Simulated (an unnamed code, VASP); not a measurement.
TaAgS2 in VASP and in the unnamed code

```
CELL_PARAMETERS angstrom
4.62026 0.00000 0.00000
-2.31013 4.00126 0.00000
0.00000 0.00000 5.24766
ATOMIC_POSITIONS crystal
Ta 0.00000 0.00000 0.00000
Ag 0.00000 0.00000 0.50000
S 0.33333 0.66667 0.50000
S 0.66667 0.33333 0.50000
```

Alike in both runs: task relaxation of cell and atoms; functional PBE; k mesh 12 × 12 × 10; occupations gaussian, width 0.1 eV; no spin polarisation.

```csv
,VASP,unnamed code
version,VASP 6.6.1,unnamed code
potentials or method,"VASP PAW PBE potentials, release 64 (Ta_pv, Ag, S)","scalar-relativistic, plane waves, PAW"
plane-wave cutoff (eV),600,420
valence electrons in the cell,34,44
```

```tsv
	VASP	unnamed code	unnamed code less VASP
gap on the k mesh at the Fermi level, each at its own relaxed structure (eV)	none	none	-
relaxed volume (Å³/atom)	24.14	24.18	+0.037
relaxed length of the cell vector where the two differ most in proportion (Å)	4.612	4.616	+0.0035
```

A gap of «none» marks a metal or a gap that the smearing closes. VASP's potentials hold 34 valence electrons a cell and the unnamed code's 44, so a difference there can come from the potentials and not from the codes.

Neither program's run includes spin-orbit coupling.

How long it took:

- unnamed code: 29 s of wall time on 1 thread of an AMD EPYC 9R14 (Zen 4), started by `dft run input.yaml --threads 1 --pin off --max-ram 2048MiB --backend cpu --events-out ev --progress --plain --runs-dir out`.

Each time is that of a single run on a host shared with other jobs, which can slow it. The unnamed code's time covers its whole relaxation, of 4 steps. The unnamed code was a development build.
